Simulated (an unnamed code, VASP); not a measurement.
**SiC: VASP beside the unnamed code**

```xyz
12
Lattice="3.0949 0.0000 0.0000 -1.5474 2.6803 0.0000 0.0000 0.0000 15.1861" Properties=species:S:1:pos:R:3 pbc="T T T"
Si    0.0000    1.7868   12.6499
Si    1.5474    0.8934    5.0569
Si    1.5474    0.8934   10.1215
Si    0.0000    1.7868    2.5285
Si    0.0000    0.0000    7.5888
Si    0.0000    0.0000   15.1819
C     0.0000    0.0000   13.2783
C     0.0000    0.0000    5.6852
C     0.0000    1.7868   10.7517
C     1.5474    0.8934    3.1587
C     1.5474    0.8934    8.2235
C     0.0000    1.7868    0.6304
```

Alike in both runs: functional PBE; k mesh 12 × 12 × 2; occupations gaussian, width 0.02 eV; no spin polarisation.

The unnamed code relaxed the structure, and its values are those at the end. VASP's run is a single point on that final structure, the one shown.

|  | VASP | unnamed code |
| --- | --- | --- |
| version | VASP 6.6.1 | unnamed code |
| potentials or method | VASP PAW PBE potentials, release 64 (Si, C) | scalar-relativistic, plane waves, PAW |
| plane-wave cutoff (eV) | 520 | 450 |
| valence electrons in the cell | 48 | 48 |

```csv
,VASP,unnamed code,unnamed code less VASP
gap on the k mesh at the Fermi level (eV),2.03,2.03,+0.002
pressure (GPa),0.0,0.0,+0.05
```

The functional is the same, so the differences come from potentials, cutoffs and numerics.

Cost of the runs:

|  | VASP | unnamed code |
| --- | --- | --- |
| wall time | not given | 12 s |
| run on | 1 core | 4 threads |
| processor | Intel Xeon Platinum 8488C (Sapphire Rapids) | Intel Xeon 6975P-C (Granite Rapids) |
| launch command | `mpirun -np 1 vasp_std > vasp.out` | `dft run input.yaml --threads 4 --pin off --max-ram 8192MiB --backend cpu --events-out ev --progress --plain --runs-dir out` |

Each time is that of a single run on a host shared with other jobs, which can slow it. The unnamed code's time covers its whole relaxation, of 6 steps. The unnamed code was a development build. These times show the scale of the cost.
